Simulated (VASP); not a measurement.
A run of VASP 6.6.1 is set up as follows.

INCAR

```
SYSTEM = AlAs
PREC     = Accurate       ! precision mode
ENCUT    = 500            ! plane-wave cutoff, eV
EDIFF    = 1E-6           ! SCF threshold, eV
ISMEAR   = 0              ! smearing method
SIGMA    = 0.02           ! smearing width, eV
LREAL    = .False.        ! projectors in reciprocal space
LASPH    = .True.         ! aspherical terms in the spheres
NELM     = 120            ! most SCF steps
ALGO     = Normal         ! electronic algorithm
ISIF     = 2              ! what is computed and relaxed
LWAVE    = .False.        ! write WAVECAR
LCHARG   = .False.        ! write CHGCAR
GGA      = PE             ! functional
NBANDS   = 46             ! bands
GGA_COMPAT= .False.
```

The input KPOINTS:

```
Automatic mesh
0
Gamma
  2 2 2
  0 0 0
```

Contents of POSCAR:

```
AlAs
1.0
    0.0000000000      5.6608000000      5.6608000000
    5.6608000000      0.0000000000      5.6608000000
    5.6608000000      5.6608000000      0.0000000000
Al As
8 8
Direct
    0.0000000000      0.0000000000      0.0000000000
    0.0000000000      0.0000000000      0.5000000000
    0.0000000000      0.5000000000      0.0000000000
    0.0000000000      0.5000000000      0.5000000000
    0.5000000000      0.0000000000      0.0000000000
    0.5000000000      0.0000000000      0.5000000000
    0.5000000000      0.5000000000      0.0000000000
    0.5000000000      0.5000000000      0.5000000000
    0.1250000000      0.1250000000      0.1250000000
    0.1250000000      0.1250000000      0.6250000000
    0.1250000000      0.6250000000      0.1250000000
    0.1250000000      0.6250000000      0.6250000000
    0.6250000000      0.1250000000      0.1250000000
    0.6250000000      0.1250000000      0.6250000000
    0.6250000000      0.6250000000      0.1250000000
    0.6250000000      0.6250000000      0.6250000000
```

Potentials or basis: VASP PAW PBE potentials, release 64 (Al, As).

Command:

```console
$ cat potpaw_PBE.64/Al/POTCAR potpaw_PBE.64/As/POTCAR > POTCAR
$ mpirun -np 1 vasp_std > vasp.out
```

Task: Estimate the pressure.

Result: 3.1 GPa.

Task: What does it give for the band gap on the k mesh?

Result: 1.41 eV.

Caveat: the k points lie up to 0.48 Å⁻¹ apart.

Run time: the PBE single point behind this (16 atoms in its input) took 60 s (wall time) on one MPI rank of Intel Xeon Platinum 8488C (Sapphire Rapids). The host was shared with other jobs, which can slow a run.
